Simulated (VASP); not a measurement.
Write the native input for VASP 6.6.1 that does the following.

| Item | Value |
| --- | --- |
| Task | single point |
| Functional | PBEsol |
| Dispersion | D3(BJ) |
| Potentials or basis | VASP PAW PBE potentials, release 64 (Se, W_sv) |
| Cutoff | 400 eV |
| k mesh | 12 × 12 × 1 |
| Occupations | gaussian, width 0.04 eV |
| Spin | no spin polarisation |
| Dipole correction | yes |
| Further INCAR settings | ALGO = Normal; EDIFF = 1e-06; NBANDS = 20; NELMDL = -8 |

The structure of WSe2 lies in POSCAR:

```
WSe2
1.0
    3.2742289467      0.0000000000      0.0000000000
   -1.6371144734      2.8355654456      0.0000000000
    0.0000000000      0.0000000000     24.6800000000
Se W
2 1
Direct
    0.6666666667      0.3333333333      0.3154029090
    0.6666666667      0.3333333333      0.4503512842
    0.3333333333      0.6666666667      0.3830731328
```

These files were run (other wordings do the same):

INCAR

```
SYSTEM = WSe2
PREC = Accurate ; ENCUT = 400
EDIFF = 1E-6 ; ISMEAR = 0
SIGMA = 0.04 ; LREAL = .FALSE.
LASPH = .TRUE. ; NELM = 120
ALGO = Normal ; ISIF = 2
LWAVE = .FALSE. ; LCHARG = .FALSE.
LDIPOL = .TRUE. ; IDIPOL = 3
DIPOL = 0.5 0.5 0.383 ; GGA = PS
IVDW = 12 ; NBANDS = 20
GGA_COMPAT = .FALSE. ; NELMDL = -8
```

KPOINTS

```
regular mesh
0
G
  12 12 1
  0 0 0
```

Potentials or basis: VASP PAW PBE potentials, release 64 (Se, W_sv).

Run with:

```bash
$ cat potpaw_PBE.64/Se/POTCAR potpaw_PBE.64/W_sv/POTCAR > POTCAR
$ mpirun -np 1 vasp_std > vasp.out
```

Results of the run:

* Largest force: 0.181 eV/Å
* Band gap on the k mesh: 1.66 eV
* Dispersion energy per atom: -0.287 eV

Caveat: the PAW data sets were made with another functional, which shifts forces and pressure a little; spin-orbit coupling is left out, which moves the levels of the heavy elements.

It took 88 s on 1 thread of Intel(R) Xeon(R) Platinum 8375C CPU @ 2.90GHz (Ice Lake), with other jobs on the host, peak memory 0.3 GiB.
